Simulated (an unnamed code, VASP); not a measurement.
One calculation of Cr, two programs

File INCAR:

```
SYSTEM = Cr
  PREC = Accurate
  ENCUT = 600
  EDIFF = 1E-6
  ISMEAR = 0
  SIGMA = 0.1
  LREAL = .False.
  LASPH = .True.
  NELM = 80
  ALGO = Fast
  ISIF = 3
  LWAVE = .False.
  LCHARG = .False.
  GGA = PE
  IBRION = 2
  NSW = 90
  EDIFFG = -0.04
```

Contents of KPOINTS:

```
regular mesh
0
Gamma
  6 6 4
  0 0 0
```

File POSCAR:

```
Cr
1.0
    2.0102088612     -3.4069312307      0.0000000000
    2.0102088612      3.4069312307      0.0000000000
    0.0000000000      0.0000000000      4.0257655634
Cr
4
Direct
    0.1525000000      0.8475000000      0.0785000000
    0.6525000000      0.3475000000      0.4215000000
    0.8475000000      0.1525000000      0.9215000000
    0.3475000000      0.6525000000      0.5785000000
```

Input for the unnamed code:

```yaml
crystal:
  lattice:
    - [2.0102088612, -3.4069312307, 0.0]
    - [2.0102088612, 3.4069312307, 0.0]
    - [0.0, 0.0, 4.0257655634]
  atoms:
    - { symbol: Cr, position: [0.1525, 0.8475, 0.0785] }
    - { symbol: Cr, position: [0.6525, 0.3475, 0.4215] }
    - { symbol: Cr, position: [0.8475, 0.1525, 0.9215] }
    - { symbol: Cr, position: [0.3475, 0.6525, 0.5785] }
basis:
  ecutwfc: 420
kpoints:
  mp_grid: { grid: [6, 6, 4] }
hamiltonian:
  xc: pbe
scf:
  occupations: { method: gaussian, width: 0.1 }
  lower_state_search: "off"
output:
  forces: true
  stress: true
  eigenvalues: true
relax:
  adjacent_minimum: "off"
  f_tol: 0.04
  max_steps: 70
  cell: { stress_tol: 0.4 }
```

Alike in both runs: task relaxation of cell and atoms; functional PBE; k mesh 6 × 6 × 4; occupations gaussian, width 0.1 eV; no spin polarisation.

|  | VASP | unnamed code |
| --- | --- | --- |
| version | VASP 6.6.1 | unnamed code |
| potentials or method | VASP PAW PBE potentials, release 64 (Cr_pv) | scalar-relativistic, plane waves, PAW |
| plane-wave cutoff (eV) | 600 | 420 |
| valence electrons in the cell | 48 | 56 |

VASP gave:

| Quantity | Value |
| --- | --- |
| gap on the k mesh at the Fermi level, each at its own relaxed structure (eV) | none |
| relaxed volume (Å³/atom) | 12.03 |
| relaxed length of the cell vector where the two differ most in proportion (Å) | 4.782 |

Problem. What did the unnamed code give for the same quantities?

Solution. gap on the k mesh at the Fermi level, each at its own relaxed structure (eV): none; relaxed volume (Å³/atom): 12.06; relaxed length of the cell vector where the two differ most in proportion (Å): 4.794.

A gap of «none» marks a metal or a gap that the smearing closes. VASP's potentials hold 48 valence electrons a cell and the unnamed code's 56, so a difference there can come from the potentials and not from the codes.

The k mesh is coarse, so the values compare programs but aren't converged.
